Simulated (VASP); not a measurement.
# HfN (I4/mmm) in VASP: further runs

HfN is run at these levels: r2SCAN; tasks: single point.

Everything below comes from runs of VASP 6.6.1. Logs are shortened: lines on timing, memory, paths and dates and some standing lists are left out, and cuts for length are marked.

**1. The cell of the first run**

It takes space group I4/mmm (No. 139, tetragonal). Conventional cell: a = 3.099 Å, b = 3.099 Å, c = 4.518 Å, α = 90.00°, β = 90.00°, γ = 90.00°. Within 2.9 Å of Hf (site symmetry 4/mmm) lie 6 N at 2.19 to 2.26 Å. Within 2.9 Å of N (site symmetry 4/mmm) lie 6 Hf at 2.19 to 2.26 Å.

**2. Single point, r2SCAN (strain -0.030 along x and y, +0.000 along z)**

POSCAR reads:

```
HfN
1.0
    0.0000000000      2.1912300000      2.2590000000
    2.1912300000      0.0000000000      2.2590000000
    2.1912300000      2.1912300000      0.0000000000
Hf N
1 1
Direct
    0.0000000000      0.0000000000      0.0000000000
    0.5000000000      0.5000000000      0.5000000000
```

INCAR.step1 reads:

```
SYSTEM = HfN
ALGO = Normal
EDIFF = 1E-4
ENCUT = 520
GGA = PE
ISMEAR = 0
LASPH = .True.
LCHARG = .False.
LREAL = .False.
LWAVE = .True.
NBANDS = 14
NELM = 80
PREC = Accurate
SIGMA = 0.15
```

INCAR.step2 reads:

```
SYSTEM = HfN
ALGO = Normal
EDIFF = 1E-6
ENCUT = 520
ISIF = 2
ISMEAR = 0
ISTART = 1
LASPH = .True.
LCHARG = .False.
LMIXTAU = .True.
LREAL = .False.
LWAVE = .False.
METAGGA = R2SCAN
NBANDS = 14
NELM = 80
PREC = Accurate
SIGMA = 0.15
```

KPOINTS reads:

```
k-points
0
Gamma
  18 18 18
  0 0 0
```

Potentials or basis: VASP PAW PBE potentials, release 64 (Hf_pv, N).

Started as:

```console
> cat potpaw_PBE.64/Hf_pv/POTCAR potpaw_PBE.64/N/POTCAR > POTCAR
> cp INCAR.step1 INCAR
> mpirun -np 1 vasp_std > vasp.out
> cp INCAR.step2 INCAR
> mpirun -np 1 vasp_std > vasp.out
```

OUTCAR:

```text
SYSTEM = HfN
   EDIFF = 1E-6
   ENCUT = 520
   ISIF = 2
   ISMEAR = 0
   ISTART = 1
   LASPH = .True.
   LREAL = .False.
   METAGGA = R2SCAN
   NELM = 80
   PREC = Accurate

 ion  position               nearest neighbor table
   1  0.000  0.000  0.000-   2 2.19   2 2.19   2 2.19   2 2.19   2 2.26   2 2.26
   2  0.500  0.500  0.500-   1 2.19   1 2.19   1 2.19   1 2.19   1 2.26   1 2.26

  LATTYP: Found a body centered tetragonal cell.
 ALAT       =     3.0988671843
 C/A-ratio  =     1.4579521262

  Lattice vectors:

 A1 = (  -2.1912300000,   0.0000000000,   2.2590000000)
 A2 = (   2.1912300000,   0.0000000000,   2.2590000000)
 A3 = (   0.0000000000,   2.1912300000,  -2.2590000000)

Analysis of symmetry for initial positions (statically):
=====================================================================
 Subroutine PRICEL returns:
 Original cell was already a primitive cell.

 Routine SETGRP: Setting up the symmetry group for a
 body centered tetragonal supercell.

 Subroutine GETGRP returns: Found 16 space group operations
 (whereof 16 operations were pure point group operations)
 out of a pool of 16 trial point group operations.

The static configuration has the point symmetry D_4h.

Analysis of symmetry for dynamics (positions and initial velocities):
=====================================================================
 Subroutine PRICEL returns:
 Original cell was already a primitive cell.

 Routine SETGRP: Setting up the symmetry group for a
 body centered tetragonal supercell.

 Subroutine GETGRP returns: Found 16 space group operations
 (whereof 16 operations were pure point group operations)
 out of a pool of 16 trial point group operations.

The dynamic configuration has the point symmetry D_4h.

 Subroutine INISYM returns: Found 16 space group operations
 (whereof 16 operations are pure point group operations),
 and found     1 'primitive' translations

----------------------------------------------------------------------------------------

                                     Primitive cell

  volume of cell :      21.6931

  direct lattice vectors                    reciprocal lattice vectors
     0.000000000  2.191230000  2.259000000    -0.228182345  0.228182345  0.221336875
     2.191230000  0.000000000  2.259000000     0.228182345 -0.228182345  0.221336875
     2.191230000  2.191230000  0.000000000     0.228182345  0.228182345 -0.221336875

  length of vectors
     3.147152668  3.147152668  3.098867184     0.391311100  0.391311100  0.391311100

  position of ions in fractional coordinates (direct lattice)
[... 85 lines left out ...]
   ISIF   =      2    stress and relaxation
   ISYM   =      2    0-nonsym 1-usesym 2-fastsym
   POTIM  = 0.5000    time-step for ionic-motion
   TEBEG  =    0.0;   TEEND  =   0.0 temperature during run
   PSTRESS=    0.0 pullay stress
   NELECT =      15.0000    total number of electrons
   NUPDOWN=      -1.0000    fix difference up-down
   EMIN   =  10.00;   EMAX   =-10.00  energy-range for DOS
   EFERMI =   0.00;   METHOD = LEGACY
   ISMEAR =     0;   SIGMA  =   0.15  broadening in eV -4-tet -1-fermi 0-gaus
   EFERMI_NEDOS =   21; number of points for ismear=-14 and -15
   IALGO  =     38    algorithm
   IMIX   =      4    mixing-type and parameters
     AMIX     =   0.40;   BMIX     =  1.00
     AMIX_MAG =   1.60;   BMIX_MAG =  1.00
  volume/ion in A,a.u.               =      10.85        73.20
  Fermi-wavevector in a.u.,A,eV,Ry     =   1.447653  2.735668 28.513726  2.095700
  Thomas-Fermi vector in A             =   2.565584
   LORBIT       =      0    0 simple, 1 ext, 2 COOP (PROOUT), +10 PAW based schemes
   METAGGA = R2SCAN    functional components
   LHFCALC =     F    Hartree Fock is set to
   AEXX    =    0.0000 exact exchange contribution
   IVDW    =     0    specifies the selected vdW correction
   LEPSILON=     F    determine dielectric tensor
   LRPA    =     F    only Hartree local field effects (RPA)
 non-spin polarized calculation
 Gauss-broadening in eV      SIGMA  =   0.15
  energy-cutoff  :      520.00
  volume of cell :       21.69
 maximum number of plane-waves:       604
   NGX = 11   NGY = 11   NGZ = 11

 number of electron      15.0000001 magnetization

 Free energy of the ion-electron system (eV)
  ---------------------------------------------------
  ext. energy  EPLUGINS =         0.00000000
  ---------------------------------------------------
  free energy    TOTEN  =       -58.14128095 eV

  energy without entropy =      -58.13513425  energy(sigma->0) =      -58.13820760

 E-fermi :   9.0850     XC(G=0): -13.9229

 val. band max:        9.0748850301   @ k =  -0.4444   0.2778   0.0556
 cond. band min:       9.1006146620   @ k =  -0.2222   0.3889   0.2222
 fundamental gap:      0.0257296319
 Fermi energy:         9.0849505878

 k-point     1 :       0.0000    0.0000    0.0000
  band No.  band energies     occupation
      1     -23.2223      2.00000
      2     -23.1895      2.00000
      3     -23.1895      2.00000
      4      -9.9894      2.00000
      5       5.4694      2.00000
      6       5.6382      2.00000
      7       5.6382      2.00000
      8       8.4628      2.00000
      9       8.8424      1.97780
     10       8.8424      1.97780
     11      10.6679      0.00000
     12      11.4842      0.00000
     13      12.1298      0.00000
     14      19.3002      0.00000
[... 377 lines left out ...]
      1     -23.8244      2.00000
      2     -23.3120      2.00000
      3     -23.2068      2.00000
      4      -8.5931      2.00000
      5       2.0428      2.00000
      6       3.2731      2.00000
      7       3.5988      2.00000
      8       9.6297      0.00000
      9      10.2285      0.00000
     10      11.0556      0.00000
     11      13.0128      0.00000
     12      15.5449      0.00000
     13      15.8031      0.00000
     14      20.3864      0.00000

 [... further k-points ...]
[... 5 lines left out ...]
  --------------------------------------------------------------------------------------
  -------------------------------------------------------------------------------------
  Total        3.4666015      3.4666015      0.8901976      0.0000000      0.0000000     -0.0000000
  in kB      256.0308815    256.0308815     65.7468307      0.0000000      0.0000000     -0.0000000
  external PRESSURE =     192.6028646 kB  Pullay stress =       0.0000000 kB

 VOLUME and BASIS-vectors are now :
 -----------------------------------------------------------------------------
  energy-cutoff  :      520.00
  volume of cell :       21.69
      direct lattice vectors                 reciprocal lattice vectors
     0.000000000  2.191230000  2.259000000    -0.228182345  0.228182345  0.221336875
     2.191230000  0.000000000  2.259000000     0.228182345 -0.228182345  0.221336875
     2.191230000  2.191230000  0.000000000     0.228182345  0.228182345 -0.221336875

 POSITION                                       TOTAL-FORCE (eV/Angst)
 -----------------------------------------------------------------------------------
      0.00000      0.00000      0.00000         0.000000     -0.000000     -0.000000
      2.19123      2.19123      2.25900        -0.000000      0.000000      0.000000
 -----------------------------------------------------------------------------------
    total drift:                                0.000000     -0.000000     -0.000000

  FREE ENERGIE OF THE ION-ELECTRON SYSTEM (eV)
  ---------------------------------------------------
  free  energy   TOTEN  =       -58.1412809515 eV

  energy  without entropy=      -58.1351342451  energy(sigma->0) =      -58.13820760
```

OSZICAR.step1:

```text
N       E                     dE             d eps       ncg     rms          rms(c)
DAV:   1     0.387058116911E+02    0.38706E+02   -0.77921E+03 13494   0.102E+03
DAV:   2    -0.227619039153E+02   -0.61468E+02   -0.57719E+02 17452   0.240E+02
DAV:   3    -0.246309951954E+02   -0.18691E+01   -0.18625E+01 15746   0.345E+01
DAV:   4    -0.246371721229E+02   -0.61769E-02   -0.61760E-02 15848   0.230E+00
DAV:   5    -0.246372067191E+02   -0.34596E-04   -0.34597E-04 15754   0.148E-01    0.558E+01
DAV:   6    -0.217004002656E+02    0.29368E+01   -0.79406E+00 15290   0.226E+01    0.462E+01
DAV:   7    -0.216468257878E+02    0.53574E-01   -0.45021E-01 17244   0.596E+00    0.278E+01
DAV:   8    -0.216288776358E+02    0.17948E-01   -0.70338E-02 16428   0.235E+00    0.542E+00
DAV:   9    -0.216250957649E+02    0.37819E-02   -0.11640E-02 15624   0.856E-01    0.193E+00
DAV:  10    -0.216249610987E+02    0.13467E-03   -0.10381E-03 17964   0.313E-01    0.356E-01
DAV:  11    -0.216249362429E+02    0.24856E-04   -0.68435E-05  9300   0.858E-02
   1 F= -.21624936E+02 E0= -.21621760E+02  d E =-.635238E-02
```

Wall time 13 min (1 thread of Oxide Virtual Turin-like, shared host); peak memory 0.24 GiB.

Results:

```
Free energy            : -58.1413 eV
Pressure               : 19.3 GPa
Band gap on the k mesh : zero (an odd number of electrons rules out a gap without spin polarisation)
```

Levels at points of the mesh, in eV from the Fermi level:
```tsv
k point	band 6	band 7	band 8	band 9	band 10	band 11
(0.00, 0.00, 0.00)	-3.45	-3.45	-0.62	-0.24	-0.24	1.58
(0.50, 0.00, 0.00)	-7.00	-6.98	3.68	4.00	4.25	4.94
(0.50, 0.50, 0.00)	-4.13	-4.06	-4.06	4.46	6.04	6.04
(0.50, 0.00, 0.50)	-4.30	-4.21	-4.12	4.39	5.79	6.30
```

Caveat: the cell differs from its parent crystal (strain -0.030 along x and y, +0.000 along z); the stress differs along the axes, from 7 to 26 GPa; the PAW data sets were made with another functional, which shifts forces and pressure a little; spin-orbit coupling is left out, which moves the levels of the heavy elements; an odd number of electrons without spin polarisation forces a metal; a magnetic or distorted state may lie lower.

**3. Single point, r2SCAN (strain -0.015 along x and y, -0.030 along z)**

POSCAR reads:

```
HfN
1.0
    0.0000000000      2.2251150000      2.1912300000
    2.2251150000      0.0000000000      2.1912300000
    2.2251150000      2.2251150000      0.0000000000
Hf N
1 1
Direct
    0.0000000000      0.0000000000      0.0000000000
    0.5000000000      0.5000000000      0.5000000000
```

INCAR.step1 reads:

```
ALGO = Normal
EDIFF = 1E-4
ENCUT = 520
GGA = PE
ISMEAR = 0
LASPH = True
LCHARG = False
LREAL = False
LWAVE = True
NBANDS = 14
NELM = 80
PREC = Accurate
SIGMA = 0.15
```

INCAR.step2 reads:

```
ALGO = Normal
EDIFF = 1E-6
ENCUT = 520
ISIF = 2
ISMEAR = 0
ISTART = 1
LASPH = True
LCHARG = False
LMIXTAU = True
LREAL = False
LWAVE = False
METAGGA = R2SCAN
NBANDS = 14
NELM = 80
PREC = Accurate
SIGMA = 0.15
```

KPOINTS reads:

```
k-points
0
Gamma
  18 18 18
```

Potentials or basis: VASP PAW PBE potentials, release 64 (Hf_pv, N).

Started as:

```console
> cat potpaw_PBE.64/Hf_pv/POTCAR potpaw_PBE.64/N/POTCAR > POTCAR
> cp INCAR.step1 INCAR
> mpirun -np 1 vasp_std > vasp.out
> cp INCAR.step2 INCAR
> mpirun -np 1 vasp_std > vasp.out
```

It took 9.6 min on 1 thread of Oxide Virtual Turin-like, shared host; peak memory 0.24 GiB.

Results (log left out):

```
Free energy            : -58.1612 eV
Pressure               : 18.7 GPa
Band gap on the k mesh : zero (an odd number of electrons rules out a gap without spin polarisation)
```

Stress tensor (GPa, compression positive):
```
15.32  0.00  0.00
 0.00 15.32  0.00
 0.00  0.00 25.33
```

Levels at points of the mesh, in eV from the Fermi level:
| k point | band 4 | band 5 | band 6 | band 7 | band 8 | band 9 | band 10 | band 11 | band 12 | band 13 |
| --- | --- | --- | --- | --- | --- | --- | --- | --- | --- | --- |
| (0.00, 0.00, 0.00) | -19.06 | -3.52 | -3.52 | -3.43 | -0.43 | -0.43 | -0.24 | 2.05 | 2.12 | 2.88 |
| (0.50, 0.00, 0.00) | -16.00 | -9.70 | -6.97 | -6.97 | 3.69 | 4.06 | 4.18 | 4.96 | 9.66 | 10.04 |
| (0.50, 0.50, 0.00) | -18.00 | -5.78 | -4.20 | -4.20 | -4.20 | 4.49 | 6.06 | 6.06 | 6.59 | 9.45 |
| (0.50, 0.00, 0.50) | -18.01 | -5.96 | -4.17 | -4.15 | -4.08 | 4.45 | 5.94 | 6.17 | 6.59 | 9.32 |

Caveat: the cell differs from its parent crystal (strain -0.015 along x and y, -0.030 along z); the stress differs along the axes, from 15 to 25 GPa; the PAW data sets were made with another functional, which shifts forces and pressure a little; spin-orbit coupling is left out, which moves the levels of the heavy elements; an odd number of electrons without spin polarisation forces a metal; a magnetic or distorted state may lie lower.

**4. Single point, r2SCAN (strain -0.030 along x and y, +0.015 along z)**

POSCAR reads:

```
HfN
1.0
    0.0000000000      2.1912300000      2.2928850000
    2.1912300000      0.0000000000      2.2928850000
    2.1912300000      2.1912300000      0.0000000000
Hf N
1 1
Direct
    0.0000000000      0.0000000000      0.0000000000
    0.5000000000      0.5000000000      0.5000000000
```

INCAR.step1 reads:

```
SYSTEM = HfN
PREC = Accurate ; ENCUT = 520
ISMEAR = 0 ; SIGMA = 0.15
LREAL = .False. ; LASPH = .True.
NELM = 60 ; NBANDS = 14
GGA = PE ; ALGO = Normal
EDIFF = 1E-4 ; LWAVE = .True.
LCHARG = .False.
```

INCAR.step2 reads:

```
SYSTEM = HfN
PREC = Accurate ; ENCUT = 520
EDIFF = 1E-7 ; ISMEAR = 0
SIGMA = 0.15 ; LREAL = .False.
LASPH = .True. ; NELM = 60
ALGO = Normal ; ISIF = 2
LWAVE = .False. ; LCHARG = .True.
METAGGA = R2SCAN ; LMIXTAU = .True.
LELF = .True. ; LVHAR = .True.
NBANDS = 14 ; ISTART = 1
```

KPOINTS reads:

```
regular mesh
0
Gamma
  18 18 18
  0 0 0
```

Started as:

```console
> cat potpaw_PBE.64/Hf_pv/POTCAR potpaw_PBE.64/N/POTCAR > POTCAR
> cp INCAR.step1 INCAR
> mpirun -np 1 vasp_std > vasp.out
> cp INCAR.step2 INCAR
> mpirun -np 1 vasp_std > vasp.out
```

Wall time 6.5 min (1 thread of Oxide Virtual Turin-like, shared host); peak memory 0.24 GiB.

It converged, with:

```
Free energy            : -58.1454 eV
Pressure               : 14.7 GPa
Band gap on the k mesh : zero (an odd number of electrons rules out a gap without spin polarisation)
```

Stress tensor (GPa, compression positive):
```
23.43  0.00  0.00
 0.00 23.43  0.00
 0.00  0.00 -2.69
```

Levels at points of the mesh, in eV from the Fermi level:
```
           k point  band 5  band 6  band 7  band 8  band 9  band 10  band 11  band 12
(0.00, 0.00, 0.00)   -3.65   -3.42   -3.42   -0.74   -0.18    -0.18     1.18     2.46
(0.50, 0.00, 0.00)   -9.64   -6.95   -6.92    3.60    3.87     4.23     4.83     8.94
(0.50, 0.50, 0.00)   -6.26   -4.04   -4.02   -4.02    4.37     5.89     5.89     6.32
(0.50, 0.00, 0.50)   -5.75   -4.35   -4.15   -4.12    4.20     5.53     6.28     6.59
```

Caveat: the cell differs from its parent crystal (strain -0.030 along x and y, +0.015 along z); the stress differs along the axes, from -3 to 23 GPa; the PAW data sets were made with another functional, which shifts forces and pressure a little; spin-orbit coupling is left out, which moves the levels of the heavy elements; an odd number of electrons without spin polarisation forces a metal; a magnetic or distorted state may lie lower.

**5. The runs side by side**

| cell | gap on the mesh (eV) | pressure (GPa) |
| --- | --- | --- |
| a = 3.147, b = 3.147, c = 3.099 Å, angles 60.5, 60.5, 59.0°, 2 atoms | none | 19.3 |
| a = 3.123, b = 3.123, c = 3.147 Å, angles 59.7, 59.7, 60.5°, 2 atoms | none | 18.7 |
| a = 3.172, b = 3.172, c = 3.099 Å, angles 60.8, 60.8, 58.5°, 2 atoms | none | 14.7 |

Alike in all rows: task single point; level r2SCAN; potentials or basis VASP PAW PBE potentials, release 64 (Hf_pv, N); no spin polarisation; k mesh 18 × 18 × 18; cutoff (eV) 520; smearing gaussian 0.15 eV.

Caveats: the PAW data sets were made with another functional, which shifts forces and pressure a little; spin-orbit coupling is left out, which moves the levels of the heavy elements; an odd number of electrons without spin polarisation forces a metal; a magnetic or distorted state may lie lower; the stress differs along the axes, from 7 to 26 GPa (at least some runs); the stress differs along the axes, from 15 to 25 GPa (at least some runs); the stress differs along the axes, from -3 to 23 GPa (at least some runs).

Absolute energies hang on the potentials; compare differences alone.

The gap in the log of VASP goes by the Fermi energy; the results here count the filled bands.